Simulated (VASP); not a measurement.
H, 2 atoms in the cell. It takes space group R-3m (No. 166, trigonal). Conventional cell: a = 2.162 Å, b = 2.162 Å, c = 5.060 Å, α = 90.00°, β = 90.00°, γ = 120.00°. H (site symmetry 3m) has 4 H at 1.27 to 1.32 Å within 1.7 Å.  This cell differs from its parent crystal: equal xy, yz and zx shear strains of -3 %.

```yaml
Program: VASP 6.6.1
Task: electric field gradients
Functional: PBE
Potentials_or_basis: VASP PAW PBE potentials, release 64 (H)
Cutoff: 520 eV
k_mesh: 14 × 14 × 14
Occupations: fermi-dirac, width 0.05 eV
Spin: no spin polarisation
Dipole_correction: no
Further_INCAR_settings: ALGO = Normal; EDIFF = 1e-08; NBANDS = 8
```

Potentials or basis: VASP PAW PBE potentials, release 64 (H).

Run with:

```bash
$ cat potpaw_PBE.64/H/POTCAR > POTCAR
$ mpirun -np 1 vasp_std > vasp.out
```

Hardware: 1 thread of Intel(R) Xeon(R) Platinum 8375C CPU @ 2.90GHz (Ice Lake) (shared host).

Question: How long does it take, and how much memory?

Answer: Run time: 7.5 s on 1 thread of Intel(R) Xeon(R) Platinum 8375C CPU @ 2.90GHz (Ice Lake) (shared host), peak memory 0.11 GiB. Counts: scf iterations 12, k points 288.
